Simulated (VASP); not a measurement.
Set up this calculation in VASP 6.6.1, as the native input.

* Task: relaxation of shape and atoms at fixed volume
* Functional: PBE
* Potentials or basis: VASP PAW PBE potentials, release 64 (Zr_sv, Ti_sv, B)
* Cutoff: 500 eV
* k mesh: 8 × 8 × 8
* Occupations: gaussian, width 0.1 eV
* Spin: no spin polarisation
* Dipole correction: no
* Further INCAR settings: ALGO = Normal; EDIFF = 1e-07; IBRION = 2; EDIFFG = -0.01; NSW = 50; ISIF = 4

The structure of ZrTi2B3 lies in POSCAR:

```
ZrTi2B3
1.0
    3.5568945408      0.0000000000      0.0000000000
    0.0000000000      2.2820645428      4.3400723933
    0.0000000000     -2.2820645428      4.3400723933
Zr Ti B
1 2 3
Direct
    0.5000000000      0.9627125146      0.9627125146
    0.0000000000      0.6874071341      0.6874071341
    0.0000000000      0.3540884187      0.3540884187
    0.5000000000      0.0237320678      0.4151337856
    0.5000000000      0.5572927733      0.5572927733
    0.5000000000      0.4151337856      0.0237320678
```

The input as run:

INCAR

```
PREC = Accurate ; ENCUT = 500
EDIFF = 1E-7 ; ISMEAR = 0
SIGMA = 0.1 ; LREAL = F
LASPH = T ; NELM = 120
ALGO = Normal ; ISIF = 4
LWAVE = F ; LCHARG = F
GGA = PE ; IBRION = 2
NSW = 50 ; EDIFFG = -0.01
GGA_COMPAT = F ; NELMIN = 4
```

KPOINTS

```
regular mesh
0
Gamma
  8 8 8
```

Potentials or basis: VASP PAW PBE potentials, release 64 (Zr_sv, Ti_sv, B).

Command:

```sh
$ cat potpaw_PBE.64/Zr_sv/POTCAR potpaw_PBE.64/Ti_sv/POTCAR potpaw_PBE.64/B/POTCAR > POTCAR
$ mpirun -np 1 vasp_std > vasp.out
```

It gave:

```json
{
 "Energy gained by relaxing": "0.2 meV/atom",
 "Ionic steps": "6",
 "Pressure after relaxing": "11.8 GPa",
 "Largest force after relaxing": "0.003 eV/Å",
 "Band gap on the k mesh": "zero (an odd number of electrons rules out a gap without spin polarisation)"
}
```

Caveat: an odd number of electrons without spin polarisation forces a metal; a magnetic or distorted state may lie lower.

Wall time 8.7 min on 1 thread of Oxide Virtual Turin-like Processor (shared host), peak memory 0.29 GiB.
